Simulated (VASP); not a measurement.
Crystal: Cu.

```
CELL_PARAMETERS angstrom
1.80750 1.80750 0.00000
-1.80750 1.80750 0.00000
0.00000 1.80750 1.80750
ATOMIC_POSITIONS crystal
Cu 0.00000 0.00000 0.00000
```

| Quantity | Value |
| --- | --- |
| Program | VASP 6.6.1 |
| Task | relaxation of cell and atoms |
| Functional | PBEsol |
| Potentials or basis | VASP PAW PBE potentials, release 64 (Cu) |
| Cutoff | 600 eV |
| k mesh | 16 × 16 × 16 |
| Occupations | fermi-dirac, width 0.05 eV |
| Spin | no spin polarisation |

At the start: pressure -5.6 GPa; volume 11.81 Å³/atom.

How do energy, volume and symmetry change on relaxing?

Over 3 steps the energy falls by 8.1 meV/atom and the volume is 11.37 Å³/atom (-3.7 %); space group Fm-3m (No. 225, to 0.1 Å) before and after.

The path:
```tsv
step	energy change (eV)	largest force (eV/Å)	pressure (GPa)	volume (Å³)
1	0.0000	0.0000	-5.64	11.81
2	-0.0049	0.0000	3.97	11.11
3	-0.0081	0.0000	0.01	11.37
```

Final structure:
```yaml
crystal:
  lattice:
    - [1.78482, 1.78482, 0.00000]
    - [-1.78482, 1.78482, 0.00000]
    - [0.00000, 1.78482, 1.78482]
  atoms:
    - { symbol: Cu, position: [0.00000, 0.00000, 0.00000] }
```

Caveat: the PAW data sets were made with another functional, which shifts forces and pressure a little.

Cost: the PBEsol cell relaxation behind this took 52 s of wall time on one MPI rank of Intel Xeon (Emerald Rapids). The command was `mpirun -np 1 vasp_std > vasp.out`. The host was shared with other jobs, which can slow a run.
